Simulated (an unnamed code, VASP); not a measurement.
La2In8Rh: VASP beside the unnamed code

```
La In Rh
1.0
     4.69800    0.00000    0.00000
     0.00000    4.69800    0.00000
     0.00000    0.00000   12.34400
La In Rh
2 8 1
Direct
  0.00000 0.00000 0.30627
  0.00000 0.00000 0.69373
  0.50000 0.00000 0.50000
  0.00000 0.50000 0.50000
  0.50000 0.00000 0.11788
  0.00000 0.50000 0.11788
  0.50000 0.00000 0.88212
  0.00000 0.50000 0.88212
  0.50000 0.50000 0.30368
  0.50000 0.50000 0.69632
  0.00000 0.00000 0.00000
```

Alike in both runs: task relaxation of cell and atoms; functional PBE; k mesh 7 × 7 × 3; occupations fermi-dirac, width 0.1 eV; no spin polarisation.

|  | VASP | unnamed code |
| --- | --- | --- |
| version | VASP 6.6.1 | unnamed code |
| potentials or method | VASP PAW PBE potentials, release 64 (La, In_d, Rh_pv) | PAW plane waves |
| plane-wave cutoff (eV) | 500 | 420 |
| valence electrons in the cell | 141 | 143 |

|  | VASP | unnamed code | unnamed code less VASP |
| --- | --- | --- | --- |
| gap on the k mesh at the Fermi level, each at its own relaxed structure (eV) | none | none | - |
| relaxed volume (Å³/atom) | 25.79 | 25.80 | +0.009 |
| relaxed length of the cell vector where the two differ most in proportion (Å) | 4.762 | 4.763 | +0.0012 |

A gap of «none» marks a metal or a gap that the smearing closes. VASP's potentials hold 141 valence electrons a cell and the unnamed code's 143, so a difference there can come from the potentials and not from the codes.

Neither program's run includes spin-orbit coupling.

How long it took:

- unnamed code: 38 s of wall time on 4 threads of an Intel Xeon Platinum 8488C (Sapphire Rapids), started by `dft run input.yaml --threads 4 --pin off --max-ram 10240MiB --backend cpu --events-out ev --progress --plain --runs-dir out`.

Each run was timed once on a host shared with other jobs, which can slow it. The unnamed code's time covers its whole relaxation, of 6 steps. The unnamed code was a development build.
